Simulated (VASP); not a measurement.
# ZnPtC6N6 (Fm-3m) in VASP: single point with r2SCAN

Aim: the single point of ZnPtC6N6 with r2SCAN.

Everything below comes from runs of VASP 6.6.1. Logs are shortened: lines on timing, memory, paths and dates and some standing lists are left out, and cuts for length are marked.

## Step 1: The cell of the first run

It takes space group Fm-3m (No. 225, cubic). The conventional cell has a = 10.511 Å, b = 10.511 Å, c = 10.511 Å, α = 90.00°, β = 90.00°, γ = 90.00°. Zn (site symmetry m-3m) has 6 N at 2.14 Å within 2.8 Å. Pt (site symmetry m-3m) has 6 C at 2.03 Å within 2.7 Å. Within 1.5 Å of C (site symmetry 4mm) lie 1 N at 1.08 Å. Within 1.5 Å of N (site symmetry 4mm) lie 1 C at 1.08 Å.

## Step 2: Single point, r2SCAN

Input file POSCAR:

```
ZnPtC6N6
1.0
    0.0000000000      5.2554630500      5.2554630500
    5.2554630500      0.0000000000      5.2554630500
    5.2554630500      5.2554630500      0.0000000000
Zn Pt C N
1 1 6 6
Direct
    0.5000000000      0.5000000000      0.5000000000
    0.0000000000      0.0000000000      0.0000000000
    0.1934000000      0.1934000000      0.8066000000
    0.8066000000      0.8066000000      0.1934000000
    0.8066000000      0.1934000000      0.1934000000
    0.1934000000      0.8066000000      0.8066000000
    0.1934000000      0.8066000000      0.1934000000
    0.8066000000      0.1934000000      0.8066000000
    0.2965000000      0.2965000000      0.7035000000
    0.7035000000      0.7035000000      0.2965000000
    0.7035000000      0.2965000000      0.2965000000
    0.2965000000      0.7035000000      0.7035000000
    0.2965000000      0.7035000000      0.2965000000
    0.7035000000      0.2965000000      0.7035000000
```

Input file INCAR.step1:

```
PREC = Accurate
ENCUT = 520
ISMEAR = 1
SIGMA = 0.2232
LREAL = False
LASPH = True
NELM = 100
NBANDS = 51
GGA = PE
ALGO = Normal
EDIFF = 1E-4
LWAVE = True
LCHARG = False
```

Input file INCAR.step2:

```
PREC = Accurate
ENCUT = 520
EDIFF = 1E-7
ISMEAR = 1
SIGMA = 0.2232
LREAL = False
LASPH = True
NELM = 100
ALGO = Normal
ISIF = 2
LWAVE = False
LCHARG = True
METAGGA = R2SCAN
LMIXTAU = True
LELF = True
LVHAR = True
NBANDS = 51
ISTART = 1
```

Input file KPOINTS:

```
regular mesh
0
Gamma
  4 4 4
```

Potentials or basis: VASP PAW PBE potentials, release 64 (Zn, Pt, C, N).

Launch:

```console
$ cat potpaw_PBE.64/Zn/POTCAR potpaw_PBE.64/Pt/POTCAR potpaw_PBE.64/C/POTCAR potpaw_PBE.64/N/POTCAR > POTCAR
$ cp INCAR.step1 INCAR
$ mpirun -np 1 vasp_std > vasp.out
$ cp INCAR.step2 INCAR
$ mpirun -np 1 vasp_std > vasp.out
```

OUTCAR:

```text
PREC = Accurate
   ENCUT = 520
   EDIFF = 1E-7
   ISMEAR = 1
   LREAL = False
   LASPH = True
   NELM = 100
   ISIF = 2
   METAGGA = R2SCAN
   ISTART = 1

 ion  position               nearest neighbor table
   1  0.500  0.500  0.500-   9 2.14  10 2.14  11 2.14  12 2.14  13 2.14  14 2.14
   2  0.000  0.000  0.000-   3 2.03   4 2.03   5 2.03   6 2.03   7 2.03   8 2.03
   3  0.193  0.193  0.807-   9 1.08   2 2.03
   4  0.807  0.807  0.193-  10 1.08   2 2.03
   5  0.807  0.193  0.193-  11 1.08   2 2.03
   6  0.193  0.807  0.807-  12 1.08   2 2.03
   7  0.193  0.807  0.193-  13 1.08   2 2.03
   8  0.807  0.193  0.807-  14 1.08   2 2.03
   9  0.297  0.297  0.703-   3 1.08   1 2.14
  10  0.703  0.703  0.297-   4 1.08   1 2.14
  11  0.703  0.297  0.297-   5 1.08   1 2.14
  12  0.297  0.703  0.703-   6 1.08   1 2.14
  13  0.297  0.703  0.297-   7 1.08   1 2.14
  14  0.703  0.297  0.703-   8 1.08   1 2.14

  LATTYP: Found a face centered cubic cell.
 ALAT       =    10.5109261000

  Lattice vectors:

 A1 = (   0.0000000000,   5.2554630500,   5.2554630500)
 A2 = (   5.2554630500,   0.0000000000,   5.2554630500)
 A3 = (   5.2554630500,   5.2554630500,   0.0000000000)

Analysis of symmetry for initial positions (statically):
=====================================================================
 Subroutine PRICEL returns:
 Original cell was already a primitive cell.

 Routine SETGRP: Setting up the symmetry group for a
 face centered cubic supercell.

 Subroutine GETGRP returns: Found 48 space group operations
 (whereof 48 operations were pure point group operations)
 out of a pool of 48 trial point group operations.

The static configuration has the point symmetry O_h .

Analysis of symmetry for dynamics (positions and initial velocities):
=====================================================================
 Subroutine PRICEL returns:
 Original cell was already a primitive cell.

 Routine SETGRP: Setting up the symmetry group for a
 face centered cubic supercell.

 Subroutine GETGRP returns: Found 48 space group operations
 (whereof 48 operations were pure point group operations)
 out of a pool of 48 trial point group operations.

The dynamic configuration has the point symmetry O_h .

 Subroutine INISYM returns: Found 48 space group operations
 (whereof 48 operations are pure point group operations),
 and found     1 'primitive' translations

----------------------------------------------------------------------------------------

                                     Primitive cell

  volume of cell :     290.3106

  direct lattice vectors                    reciprocal lattice vectors
     0.000000000  5.255463050  5.255463050    -0.095139095  0.095139095  0.095139095
     5.255463050  0.000000000  5.255463050     0.095139095 -0.095139095  0.095139095
     5.255463050  5.255463050  0.000000000     0.095139095  0.095139095 -0.095139095

  length of vectors
     7.432347122  7.432347122  7.432347122     0.164785747  0.164785747  0.164785747

  position of ions in fractional coordinates (direct lattice)
     0.500000000  0.500000000  0.500000000
     0.000000000  0.000000000  0.000000000
     0.193400000  0.193400000  0.806600000
     0.806600000  0.806600000  0.193400000
     0.806600000  0.193400000  0.193400000
     0.193400000  0.806600000  0.806600000
     0.193400000  0.806600000  0.193400000
     0.806600000  0.193400000  0.806600000
     0.296500000  0.296500000  0.703500000
     0.703500000  0.703500000  0.296500000
     0.703500000  0.296500000  0.296500000
     0.296500000  0.703500000  0.703500000
     0.296500000  0.703500000  0.296500000
     0.703500000  0.296500000  0.703500000

  ion indices of the primitive-cell ions
   primitive index   ion index
                 1           1
                 2           2
                 3           3
                 4           4
                 5           5
                 6           6
                 7           7
                 8           8
                 9           9
                10          10
                11          11
                12          12
                13          13
                14          14

----------------------------------------------------------------------------------------

 KPOINTS: regular mesh

Automatic generation of k-mesh.
 Grid dimensions read from file:
 generate k-points for:    4    4    4

 Generating k-lattice:

  Cartesian coordinates                     Fractional coordinates (reciprocal lattice)
    -0.023784774  0.023784774  0.023784774     0.250000000  0.000000000  0.000000000
     0.023784774 -0.023784774  0.023784774     0.000000000  0.250000000  0.000000000
     0.023784774  0.023784774 -0.023784774     0.000000000  0.000000000  0.250000000

  Length of vectors
     0.041196437  0.041196437  0.041196437

  Shift w.r.t. Gamma in fractional coordinates (k-lattice)
     0.000000000  0.000000000  0.000000000

 Subroutine IBZKPT returns following result:
 ===========================================

 Found      8 irreducible k-points:

 Following reciprocal coordinates:
            Coordinates               Weight
  0.000000  0.000000  0.000000      1.000000
  0.250000  0.000000  0.000000      8.000000
  0.500000  0.000000  0.000000      4.000000
  0.250000  0.250000  0.000000      6.000000
  0.500000  0.250000  0.000000     24.000000
 -0.250000  0.250000  0.000000     12.000000
  0.500000  0.500000  0.000000      3.000000
 -0.250000  0.500000  0.250000      6.000000
   k-points           NKPTS =      8   k-points in BZ     NKDIM =      8   number of bands    NBANDS=     51
   number of dos      NEDOS =    301   number of ions     NIONS =     14
   total plane-waves  NPLWV = 175616
   dimension x,y,z NGX =    56 NGY =   56 NGZ =   56
   dimension x,y,z NGXF=   112 NGYF=  112 NGZF=  112
   ions per type =               1   1   6   6
   NGX,Y,Z   is equivalent  to a cutoff of  12.53, 12.53, 12.53 a.u.
   NGXF,Y,Z  is equivalent  to a cutoff of  25.05, 25.05, 25.05 a.u.
 SYSTEM =  unknown system
   PREC   = accura    normal or accurate (medium, high low for compatibility)
   ISTART =      1    job   : 0-new  1-cont  2-samecut
   ICHARG =      0    charge: 1-file 2-atom 10-const
   ISPIN  =      1    spin polarized calculation?
   LNONCOLLINEAR =      F non collinear calculations
   LSORBIT =      F    spin-orbit coupling
   LASPH  =      T    aspherical Exc in radial PAW
   ENCUT  =  520.0 eV  38.22 Ry    6.18 a.u.  13.82 13.82 13.82*2*pi/ulx,y,z
   NELM   =    100;   NELMIN=  2; NELMDL=  0     # of ELM steps
   EDIFF  = 0.1E-06   stopping-criterion for ELM
   LREAL  =      F    real-space projection
   EDIFFG = 0.1E-05   stopping-criterion for IOM
   NSW    =      0    number of steps for IOM
   IBRION =     -1    ionic relax: 0-MD 1-quasi-New 2-CG
   NFREE  =      0    steps in history (QN), initial steepest desc. (CG)
   ISIF   =      2    stress and relaxation
   ISYM   =      2    0-nonsym 1-usesym 2-fastsym
   POTIM  = 0.5000    time-step for ionic-motion
   TEBEG  =    0.0;   TEEND  =   0.0 temperature during run
   PSTRESS=    0.0 pullay stress
   NELECT =      76.0000    total number of electrons
   NUPDOWN=      -1.0000    fix difference up-down
   EMIN   =  10.00;   EMAX   =-10.00  energy-range for DOS
   EFERMI =   0.00;   METHOD = LEGACY
   ISMEAR =     1;   SIGMA  =   0.22  broadening in eV -4-tet -1-fermi 0-gaus
   EFERMI_NEDOS =   21; number of points for ismear=-14 and -15
   IALGO  =     38    algorithm
   IMIX   =      4    mixing-type and parameters
     AMIX     =   0.40;   BMIX     =  1.00
     AMIX_MAG =   1.60;   BMIX_MAG =  1.00
  volume/ion in A,a.u.               =      20.74       139.94
  Fermi-wavevector in a.u.,A,eV,Ry     =   1.047269  1.979052 14.922503  1.096773
  Thomas-Fermi vector in A             =   2.182142
   LORBIT       =      0    0 simple, 1 ext, 2 COOP (PROOUT), +10 PAW based schemes
   METAGGA = R2SCAN    functional components
   LHFCALC =     F    Hartree Fock is set to
   AEXX    =    0.0000 exact exchange contribution
   IVDW    =     0    specifies the selected vdW correction
   LEPSILON=     F    determine dielectric tensor
   LRPA    =     F    only Hartree local field effects (RPA)
 non-spin polarized calculation
 Methfessel and Paxton  Order N= 1 SIGMA  =   0.22
  energy-cutoff  :      520.00
  volume of cell :      290.31
 maximum number of plane-waves:      7848
   NGX = 27   NGY = 27   NGZ = 27

 number of electron      76.0000001 magnetization

 Free energy of the ion-electron system (eV)
  ---------------------------------------------------
  ext. energy  EPLUGINS =         0.00000000
  ---------------------------------------------------
  free energy    TOTEN  =      -168.40301298 eV

  energy without entropy =     -168.43254286  energy(sigma->0) =     -168.41285627

 E-fermi :  -3.7023     XC(G=0):  -7.0495

 val. band max:       -3.8102525335   @ k =   0.5000   0.0000   0.0000
 cond. band min:       1.6101065275   @ k =   0.5000   0.5000   0.0000
 fundamental gap:      5.4203590610
 Fermi energy:        -3.7022541891

 k-point     1 :       0.0000    0.0000    0.0000
  band No.  band energies     occupation
      1     -21.1570      2.00000
      2     -20.9821      2.00000
      3     -20.9821      2.00000
      4     -20.9821      2.00000
      5     -20.9328      2.00000
      6     -20.9328      2.00000
[... 42 lines left out ...]
     49       4.7328      0.00000
     50       4.7328      0.00000

 k-point     2 :       0.2500    0.0000    0.0000
  band No.  band energies     occupation
      1     -21.1326      2.00000
      2     -21.0084      2.00000
      3     -20.9764      2.00000
      4     -20.9764      2.00000
      5     -20.9387      2.00000
      6     -20.9387      2.00000
[... 42 lines left out ...]
     49       4.6847      0.00000
     50       4.9124      0.00000

 k-point     3 :       0.5000    0.0000    0.0000
  band No.  band energies     occupation
      1     -21.0797      2.00000
      2     -21.0628      2.00000
      3     -20.9678      2.00000
      4     -20.9678      2.00000
      5     -20.9473      2.00000
      6     -20.9472      2.00000
[... 42 lines left out ...]
     49       4.8230      0.00000
     50       5.1123      0.00000

 k-point     4 :       0.2500    0.2500    0.0000
  band No.  band energies     occupation
      1     -21.1267      2.00000
      2     -20.9966      2.00000
      3     -20.9826      2.00000
      4     -20.9826      2.00000
      5     -20.9504      2.00000
      6     -20.9323      2.00000
[... 42 lines left out ...]
     49       4.7624      0.00000
     50       4.7704      0.00000

 k-point     5 :       0.5000    0.2500    0.0000
  band No.  band energies     occupation
      1     -21.0866      2.00000
      2     -21.0371      2.00000
      3     -20.9771      2.00000
      4     -20.9758      2.00000
      5     -20.9590      2.00000
      6     -20.9381      2.00000
[... 42 lines left out ...]
     49       4.8734      0.00000
     50       4.9205      0.00000

 k-point     6 :      -0.2500    0.2500    0.0000
  band No.  band energies     occupation
      1     -21.0986      2.00000
      2     -21.0327      2.00000
      3     -20.9831      2.00000
      4     -20.9679      2.00000
      5     -20.9473      2.00000
      6     -20.9432      2.00000
[... 42 lines left out ...]
     49       4.7683      0.00000
     50       4.9082      0.00000

 k-point     7 :       0.5000    0.5000    0.0000
  band No.  band energies     occupation
      1     -21.0874      2.00000
      2     -21.0045      2.00000
      3     -20.9842      2.00000
      4     -20.9832      2.00000
      5     -20.9832      2.00000
      6     -20.9320      2.00000
[... 42 lines left out ...]
     49       4.8095      0.00000
     50       5.1771      0.00000

 k-point     8 :      -0.2500    0.5000    0.2500
  band No.  band energies     occupation
      1     -21.0700      2.00000
      2     -21.0427      2.00000
      3     -20.9838      2.00000
      4     -20.9838      2.00000
      5     -20.9526      2.00000
      6     -20.9417      2.00000
[... 42 lines left out ...]
     49       4.7453      0.00000
     50       5.1745      0.00000
 [bands above 50 left out]

------------------------ aborting loop because EDIFF is reached ----------------------------------------

  FORCE on cell =-STRESS in cart. coord.  units (eV):
  Direction    XX          YY          ZZ          XY          YZ          ZX
  --------------------------------------------------------------------------------------
  -------------------------------------------------------------------------------------
  Total       22.1154377     22.1154377     22.1154377      0.0000000      0.0000000      0.0000000
  in kB      122.0515124    122.0515124    122.0515124      0.0000000      0.0000000      0.0000000
  external PRESSURE =     122.0515124 kB  Pullay stress =       0.0000000 kB

 VOLUME and BASIS-vectors are now :
 -----------------------------------------------------------------------------
  energy-cutoff  :      520.00
  volume of cell :      290.31
      direct lattice vectors                 reciprocal lattice vectors
     0.000000000  5.255463050  5.255463050    -0.095139095  0.095139095  0.095139095
     5.255463050  0.000000000  5.255463050     0.095139095 -0.095139095  0.095139095
     5.255463050  5.255463050  0.000000000     0.095139095  0.095139095 -0.095139095

 POSITION                                       TOTAL-FORCE (eV/Angst)
 -----------------------------------------------------------------------------------
      5.25546      5.25546      5.25546        -0.000000     -0.000000     -0.000000
      0.00000      0.00000      0.00000        -0.000000     -0.000000     -0.000000
      5.25546      5.25546      2.03281        -0.000000     -0.000000    -11.880199
      5.25546      5.25546      8.47811        -0.000000     -0.000000     11.880199
      2.03281      5.25546      5.25546       -11.880199     -0.000000     -0.000000
      8.47811      5.25546      5.25546        11.880199     -0.000000     -0.000000
      5.25546      2.03281      5.25546        -0.000000    -11.880199     -0.000000
      5.25546      8.47811      5.25546        -0.000000     11.880199     -0.000000
      5.25546      5.25546      3.11649        -0.000000     -0.000000     11.477156
      5.25546      5.25546      7.39444        -0.000000     -0.000000    -11.477156
      3.11649      5.25546      5.25546        11.477156     -0.000000     -0.000000
      7.39444      5.25546      5.25546       -11.477156     -0.000000     -0.000000
      5.25546      3.11649      5.25546        -0.000000     11.477156     -0.000000
      5.25546      7.39444      5.25546        -0.000000    -11.477156     -0.000000
 -----------------------------------------------------------------------------------
    total drift:                               -0.000000     -0.000000      0.000000

  FREE ENERGIE OF THE ION-ELECTRON SYSTEM (eV)
  ---------------------------------------------------
  free  energy   TOTEN  =      -168.4030129758 eV

  energy  without entropy=     -168.4325428560  energy(sigma->0) =     -168.41285627
```

Wall time 16 min (1 thread of Intel Xeon Platinum 8259CL at 2.50GHz (Skylake/Cascade Lake), shared host); peak memory 0.55 GiB.

Results:

* Free energy: -168.4030 eV
* Pressure: 12.2 GPa
* Largest force: 11.880 eV/Å
* Band gap on the k mesh: 5.42 eV (least direct gap 5.54 eV)

Forces on the atoms (eV/Å):
```
Zn    0.000   0.000   0.000
Pt    0.000   0.000   0.000
C     0.000   0.000 -11.880
C     0.000   0.000  11.880
C   -11.880   0.000   0.000
C    11.880   0.000   0.000
C     0.000 -11.880   0.000
C     0.000  11.880   0.000
N     0.000   0.000  11.477
N     0.000   0.000 -11.477
N    11.477   0.000   0.000
N   -11.477   0.000   0.000
N     0.000  11.477   0.000
N     0.000 -11.477   0.000
```

Caveat: the cell stands under pressure; the PAW data sets were made with another functional, which shifts forces and pressure a little; spin-orbit coupling is left out, which moves the levels of the heavy elements. A k mesh can miss the band edges.
